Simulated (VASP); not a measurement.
Wanted: the native input for a VASP 6.6.1 run.

* Task: single point
* Functional: LDA
* Potentials or basis: VASP PAW LDA potentials, release 64 (B, As_d)
* Cutoff: 560 eV
* k mesh: 10 × 10 × 10
* Occupations: gaussian, width 0.01 eV
* Spin: no spin polarisation
* Dipole correction: no
* Further INCAR settings: ALGO = Normal; EDIFF = 1e-06; NBANDS = 16

The structure of BAs lies in POSCAR:

```
BAs
1.0
    0.0000000000      2.2956829298      2.2956829298
    2.2956829298      0.0000000000      2.2956829298
    2.2956829298      2.2956829298      0.0000000000
B As
1 1
Direct
    0.0000000000      0.0000000000      0.0000000000
    0.7500000000      0.7500000000      0.7500000000
```

One way to write it, as run:

INCAR

```
SYSTEM = BAs
ALGO = Normal
EDIFF = 1E-6
ENCUT = 560
GGA_COMPAT = .FALSE.
ISIF = 2
ISMEAR = 0
LASPH = .TRUE.
LCHARG = .FALSE.
LREAL = .FALSE.
LWAVE = .FALSE.
NBANDS = 16
NELM = 120
PREC = Accurate
SIGMA = 0.01
```

KPOINTS

```
k-points
0
G
  10 10 10
  0 0 0
```

Potentials or basis: VASP PAW LDA potentials, release 64 (B, As_d).

Run with:

```sh
$ cat potpaw_LDA.64/B/POTCAR potpaw_LDA.64/As_d/POTCAR > POTCAR
$ mpirun -np 1 vasp_std > vasp.out
```

It gave:

```yaml
Pressure: 16.4 GPa
Band_gap_on_the_k_mesh: 1.02 eV (least direct gap 3.41 eV)
```

Caveat: the cell stands under pressure.

Run time: 20 s on 1 thread of AMD EPYC 7R13 Processor (Zen 3), on a shared host, peak memory 0.12 GiB.
